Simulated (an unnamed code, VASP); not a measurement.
Two plane-wave programs on C

INCAR

```
SYSTEM = C
PREC = Accurate ; ENCUT = 910
EDIFF = 1E-6 ; ISMEAR = 0
SIGMA = 0.05 ; LREAL = .False.
LASPH = .True. ; NELM = 120
ALGO = Normal ; ISIF = 2
LWAVE = .False. ; LCHARG = .False.
NBANDS = 11 ; GGA_COMPAT = .False.
```

Contents of KPOINTS:

```
regular mesh
0
Gamma
  12 12 12
  0 0 0
```

The input POSCAR:

```
C
1.0
    0.0000000000      1.8010855087      1.8275720603
    1.6686527507      0.0000000000      1.8275720603
    1.6686527507      1.8010855087      0.0000000000
C
2
Direct
    0.5000000000      0.5000000000      0.5000000000
    0.7500000000      0.7500000000      0.7500000000
```

Input for the unnamed code:

```yaml
crystal:
  lattice:
    - [0.0, 1.8010855087, 1.8275720603]
    - [1.6686527507, 0.0, 1.8275720603]
    - [1.6686527507, 1.8010855087, 0.0]
  atoms:
    - { symbol: C, position: [0.5, 0.5, 0.5] }
    - { symbol: C, position: [0.75, 0.75, 0.75] }
basis:
  ecutwfc: 520.0
kpoints:
  mp_grid: { grid: [12, 12, 12] }
hamiltonian:
  xc: lda
  pseudopotentials: { kind: paw, paw: { folder: soft_1 } }
scf:
  occupations: { method: gaussian, width: 0.05 }
output:
  forces: true
  stress: true
  eigenvalues: true
```

Change from the starting cell: strain +e along x and -e along y -0.0375, strain +e along z and -e/2 along x and y +0.0350.

Alike in both runs: task single point; functional LDA; k mesh 12 × 12 × 12; occupations gaussian, width 0.05 eV; no spin polarisation.

|  | VASP | unnamed code |
| --- | --- | --- |
| version | VASP 6.6.1 | unnamed code |
| potentials or method | VASP PAW LDA potentials, release 64 (C_h), cutoff 910 eV | scalar-relativistic, plane waves, PAW |
| valence electrons in the cell | 8 | 8 |

|  | VASP | unnamed code | unnamed code less VASP |
| --- | --- | --- | --- |
| gap on the k mesh at the Fermi level (eV) | 2.12 | 2.12 | +0.009 |
| least direct gap on the mesh (eV) | 4.23 | 4.23 | -0.002 |

LDA's correlation is that of Perdew and Zunger in VASP and of Perdew and Wang (1992) in the unnamed code.

Noted on VASP's run: the cutoff is short for stress, so the pressure is rough.

Run times:

- unnamed code: 2 s of wall time on 1 thread of an Arm Neoverse V2, started by `dft run input.yaml --threads 1 --pin off --max-ram 2048MiB --backend cpu --events-out ev --progress --plain --runs-dir out`.

Each run was timed once on a host shared with other jobs, which can slow it. A time includes anything else that the run computed. The unnamed code was a development build.
